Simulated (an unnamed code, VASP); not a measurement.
BP4 in VASP and in the unnamed code

Contents of INCAR:

```
SYSTEM = BP4
PREC = Accurate
ENCUT = 600
EDIFF = 1E-6
ISMEAR = 0
SIGMA = 0.1
LREAL = .FALSE.
LASPH = .TRUE.
NELM = 60
ALGO = Normal
ISIF = 3
LWAVE = .FALSE.
LCHARG = .FALSE.
GGA = PE
IBRION = 2
NSW = 90
EDIFFG = -0.04
```

The input KPOINTS:

```
regular mesh
0
G
  4 6 6
  0 0 0
```

The input POSCAR:

```
BP4
1.0
    7.0779699212      0.0000000000      0.0000000000
    0.0000000000      1.6316955396      7.0553674198
    0.0000000000     -1.6316955396      7.0553674198
B P
2 8
Direct
    0.5000000000      0.4455294897      0.4455294897
    0.0000000000      0.5508555382      0.5508555382
    0.5000000000      0.8664273449      0.8664273449
    0.0000000000      0.1297138303      0.1297138303
    0.2185290805      0.4615482676      0.4615482676
    0.7814709195      0.4615482676      0.4615482676
    0.7411837401      0.2149600535      0.2149600535
    0.2588162599      0.2149600535      0.2149600535
    0.8117069020      0.8250676327      0.8250676327
    0.1882930980      0.8250676327      0.8250676327
```

Input for the unnamed code:

```yaml
crystal:
  lattice:
    - [7.0779699212, 0.0, 0.0]
    - [0.0, 1.6316955396, 7.0553674198]
    - [0.0, -1.6316955396, 7.0553674198]
  atoms:
    - { symbol: B, position: [0.5, 0.4455294897, 0.4455294897] }
    - { symbol: B, position: [0.0, 0.5508555382, 0.5508555382] }
    - { symbol: P, position: [0.5, 0.8664273449, 0.8664273449] }
    - { symbol: P, position: [0.0, 0.1297138303, 0.1297138303] }
    - { symbol: P, position: [0.2185290805, 0.4615482676, 0.4615482676] }
    - { symbol: P, position: [0.7814709195, 0.4615482676, 0.4615482676] }
    - { symbol: P, position: [0.7411837401, 0.2149600535, 0.2149600535] }
    - { symbol: P, position: [0.2588162599, 0.2149600535, 0.2149600535] }
    - { symbol: P, position: [0.811706902, 0.8250676327, 0.8250676327] }
    - { symbol: P, position: [0.188293098, 0.8250676327, 0.8250676327] }
basis:
  ecutwfc: 420
kpoints:
  mp_grid: { grid: [4, 6, 6] }
hamiltonian:
  xc: pbe
scf:
  occupations: { method: gaussian, width: 0.1 }
  lower_state_search: "off"
output:
  forces: true
  stress: true
  eigenvalues: true
relax:
  adjacent_minimum: "off"
  f_tol: 0.04
  max_steps: 70
  cell: { stress_tol: 0.4 }
```

Change from the starting cell: the structure that the rattled cell fell into.

Alike in both runs: task relaxation of cell and atoms; functional PBE; k mesh 4 × 6 × 6; occupations gaussian, width 0.1 eV; no spin polarisation.

```csv
,VASP,unnamed code
version,VASP 6.6.1,unnamed code
potentials or method,"VASP PAW PBE potentials, release 64 (B, P)","scalar-relativistic, plane waves, PAW"
plane-wave cutoff (eV),600,420
valence electrons in the cell,46,46
```

|  | VASP | unnamed code | unnamed code less VASP |
| --- | --- | --- | --- |
| gap on the k mesh at the Fermi level, each at its own relaxed structure (eV) | none | none | - |
| relaxed volume (Å³/atom) | 16.31 | 16.34 | +0.034 |
| relaxed length of the cell vector where the two differ most in proportion (Å) | 7.342 | 7.350 | +0.0077 |

A gap of «none» marks a metal or a gap that the smearing closes.

How long it took:

- unnamed code: 128 s of wall time on 1 thread of an Arm Neoverse V2, started by `dft run input.yaml --threads 1 --pin off --max-ram 2560MiB --backend cpu --events-out ev --progress --plain --runs-dir out`.

Each run was timed once on a shared host, so it is rough. The unnamed code's time covers its whole relaxation, of 6 steps. The unnamed code was a development build.
